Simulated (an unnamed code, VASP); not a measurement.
# Two plane-wave programs on AlN

The input INCAR:

```
SYSTEM = AlN
ALGO = Normal
EDIFF = 1E-7
EDIFFG = -0.025
ENCUT = 600
GGA = PE
IBRION = 2
ISIF = 3
ISMEAR = 0
LASPH = .TRUE.
LCHARG = .FALSE.
LREAL = .FALSE.
LWAVE = .FALSE.
NELM = 100
NSW = 80
PREC = Accurate
SIGMA = 0.1
```

The input KPOINTS:

```
k-points
0
G
  6 6 2
  0 0 0
```

File POSCAR:

```
AlN
1.0
    2.6127333831      0.0136265726      0.0421654297
    0.0136265726      2.7056151295     -0.0464831168
    0.1567137466     -0.1727610378      9.9559386901
Al N
2 2
Direct
    0.5180870777      0.5454978377      0.2325547137
    0.5614108617      0.5088587829      0.7562088232
   -0.0721800421     -0.0145243335      0.2595298943
   -0.0073178973     -0.0398322871      0.7517065688
```

Input for the unnamed code:

```yaml
crystal:
  lattice:
    - [2.6127333831, 0.0136265726, 0.0421654297]
    - [0.0136265726, 2.7056151295, -0.0464831168]
    - [0.1567137466, -0.1727610378, 9.9559386901]
  atoms:
    - { symbol: Al, position: [0.5180870777, 0.5454978377, 0.2325547137] }
    - { symbol: Al, position: [0.5614108617, 0.5088587829, 0.7562088232] }
    - { symbol: "N", position: [-0.0721800421, -0.0145243335, 0.2595298943] }
    - { symbol: "N", position: [-0.0073178973, -0.0398322871, 0.7517065688] }
basis:
  ecutwfc: 420
kpoints:
  mp_grid: { grid: [6, 6, 2] }
hamiltonian:
  xc: pbe
scf:
  occupations: { method: gaussian, width: 0.1 }
  lower_state_search: "off"
output:
  forces: true
  stress: true
  eigenvalues: true
relax:
  adjacent_minimum: "off"
  f_tol: 0.025
  max_steps: 60
  cell: { stress_tol: 0.25 }
```

Change from the starting cell: cell x2, atoms moved at random (sigma 0.15 Å) and cell strained at random (1.5 %), then relaxed without symmetry.

Alike in both runs: task relaxation of cell and atoms; functional PBE; k mesh 6 × 6 × 2; occupations gaussian, width 0.1 eV; no spin polarisation.

```csv
,VASP,unnamed code
version,VASP 6.6.1,unnamed code
potentials or method,"VASP PAW PBE potentials, release 64 (Al, N)","scalar-relativistic, plane waves, PAW"
plane-wave cutoff (eV),600,420
valence electrons in the cell,16,16
```

The unnamed code gave:

```
gap on the k mesh at the Fermi level, each at its own relaxed structure (eV)  : 2.92
relaxed volume (Å³/atom)                                                      : 18.29
relaxed length of the cell vector where the two differ most in proportion (Å) : 9.589
```

**Question.** What did VASP give for the same quantities?

**Answer.** gap on the k mesh at the Fermi level, each at its own relaxed structure (eV): 0.91; relaxed volume (Å³/atom): 17.83; relaxed length of the cell vector where the two differ most in proportion (Å): 9.863.

One of these differences is far larger than is usual between the two programs; its cause wasn't traced.

Cost of the runs:

|  | unnamed code | VASP |
| --- | --- | --- |
| wall time | 92 s | not given |
| run on | 1 thread | 1 core |
| processor | Arm Neoverse V2 | Intel Xeon Platinum 8259CL (Skylake/Cascade Lake) |
| launch command | `dft run input.yaml --threads 1 --pin off --max-ram 2048MiB --backend cpu --events-out ev --progress --plain --runs-dir out` | `mpirun -np 1 vasp_std > vasp.out` |

Each time is that of a single run on a host shared with other jobs, which can slow it. The unnamed code's time covers its whole relaxation, of 24 steps. The unnamed code was a development build.
